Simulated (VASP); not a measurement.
Wanted: the native input for a VASP 6.6.1 run.

- Task: single point
- Functional: PBE
- Potentials or basis: VASP PAW PBE potentials, release 64 (W_sv, Se)
- Cutoff: 500 eV
- k mesh: 6 × 6 × 4
- Occupations: gaussian, width 0.1 eV
- Spin: collinear spin, zero start
- Starting moments: [0.0, 0.0, 0.0, 0.0] μB
- Dipole correction: no
- Further INCAR settings: ALGO = Normal; EDIFF = 1e-06; NBANDS = 32

The structure of WSe lies in POSCAR:

```
WSe
1.0
    3.9749993495      0.0000000000      0.0000000000
   -1.9874996747      3.4424504167      0.0000000000
    0.0000000000      0.0000000000      5.6785709755
W Se
2 2
Direct
    0.0000000000      0.0000000000      0.0000000000
    0.0000000000      0.0000000000      0.5000000000
    0.3333333333      0.6666666667      0.2500000000
    0.6666666667      0.3333333333      0.7500000000
```

These files were run (other wordings do the same):

INCAR

```
SYSTEM = WSe
PREC = Accurate
ENCUT = 500
EDIFF = 1E-6
ISMEAR = 0
SIGMA = 0.1
LREAL = .False.
LASPH = .True.
NELM = 200
ALGO = Normal
ISIF = 2
LWAVE = .False.
LCHARG = .True.
ISPIN = 2
MAGMOM = 0 0 0 0
LORBIT = 11
LMAXMIX = 4
GGA = PE
LELF = .True.
LVHAR = .True.
NBANDS = 32
GGA_COMPAT = .False.
```

KPOINTS

```
regular mesh
0
Gamma
  6 6 4
  0 0 0
```

Potentials or basis: VASP PAW PBE potentials, release 64 (W_sv, Se).

Run with:

```console
$ cat potpaw_PBE.64/W_sv/POTCAR potpaw_PBE.64/Se/POTCAR > POTCAR
$ mpirun -np 1 vasp_std > vasp.out
```

Results of the run:

```
Pressure                                              : -9.8 GPa
Band gap on the k mesh                                : zero (filled and empty bands overlap)
Net moment                                            : 0.00 μB per cell
Valence electrons inside the program's atomic spheres : W 11.89; Se 3.85
```

Caveat: the stress differs along the axes, from -20 to -5 GPa; spin-orbit coupling is left out, which moves the levels of the heavy elements.

It took 100 s on 1 thread of Intel Xeon 8481C, on a shared host, peak memory 0.25 GiB.
